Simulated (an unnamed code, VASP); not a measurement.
One calculation of W, two programs

```
W
1.0
     5.05303    0.00000    0.00000
     0.00000    5.05303    0.00000
     0.00000    0.00000    5.05303
W
8
Direct
  0.00000 0.00000 0.00000
  0.50000 0.50000 0.50000
  0.00000 0.50000 0.25000
  0.00000 0.50000 0.75000
  0.25000 0.00000 0.50000
  0.75000 0.00000 0.50000
  0.50000 0.75000 0.00000
  0.50000 0.25000 0.00000
```

Alike in both runs: task single point; functional r2SCAN; k mesh 8 × 8 × 8; occupations gaussian, width 0.15 eV; no spin polarisation.

|  | VASP | unnamed code |
| --- | --- | --- |
| version | VASP 6.6.1 | unnamed code |
| potentials or method | VASP PAW PBE potentials, release 64 (W_sv) | scalar-relativistic, plane waves, PAW |
| plane-wave cutoff (eV) | 520 | 500 |
| valence electrons in the cell | 112 | 112 |

```csv
,VASP,unnamed code,unnamed code less VASP
gap on the k mesh at the Fermi level (eV),none,none,-
pressure (GPa),1.3,0.0,-1.25
```

VASP's potentials were made for PBE, not for r2SCAN. A gap of «none» marks a metal or a gap that the smearing closes.

Neither program's run includes spin-orbit coupling.

Cost of the runs:

- unnamed code: 19 s of wall time on 2 threads of an Arm Neoverse V1, started by `dft run input.yaml --threads 2 --pin off --max-ram 5120MiB --backend cpu --events-out ev --progress --plain --runs-dir out`.

Each run was timed once on a shared host, so it is rough. A run may also have computed things that aren't shown. The unnamed code was a development build. These times show the scale of the cost.
